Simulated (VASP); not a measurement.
A run of VASP 6.6.1:

Contents of INCAR:

```
  PREC = Accurate
  ENCUT = 520
  EDIFF = 1E-7
  ISMEAR = 0
  SIGMA = 0.2
  LREAL = False
  LASPH = True
  NELM = 80
  ALGO = Normal
  ISIF = 2
  LWAVE = False
  LCHARG = False
  GGA = PE
  NBANDS = 50
```

The input KPOINTS:

```
regular mesh
0
Gamma
  6 4 4
```

The input POSCAR:

```
SnGe3Te4
1.0
   -0.0009491402     -0.0017067964      4.2823374415
    4.3207780786     -6.0860359217      0.0010170606
    4.5855160945      6.2709607618     -0.0013250791
Sn Ge Te
1 3 4
Direct
    0.5005852010      0.0055141177      0.0133333339
   -0.0003757092      0.0103388572      0.5259805358
    0.5000986511      0.5069978291      0.5157716366
   -0.0006755780      0.5092410190      0.0328190021
    0.0002756124      0.7356500666      0.7158070263
    0.4997054422      0.7325165803      0.2343427324
    0.4998913405      0.2428268517      0.7212527181
    0.0004950400      0.2569146784      0.2406930147
```

Potentials or basis: VASP PAW PBE potentials, release 64 (Sn_d, Ge_d, Te).

Command:

```bash
$ cat potpaw_PBE.64/Sn_d/POTCAR potpaw_PBE.64/Ge_d/POTCAR potpaw_PBE.64/Te/POTCAR > POTCAR
$ mpirun -np 1 vasp_std > vasp.out
```

Hardware: 1 thread of AMD EPYC (Zen 3) (shared host).

Task: Estimate the wall time of this run.

Result: It took 16 min on 1 thread of AMD EPYC (Zen 3), with other jobs on the host, peak memory 0.65 GiB. Counts: scf iterations 15, k points 52.
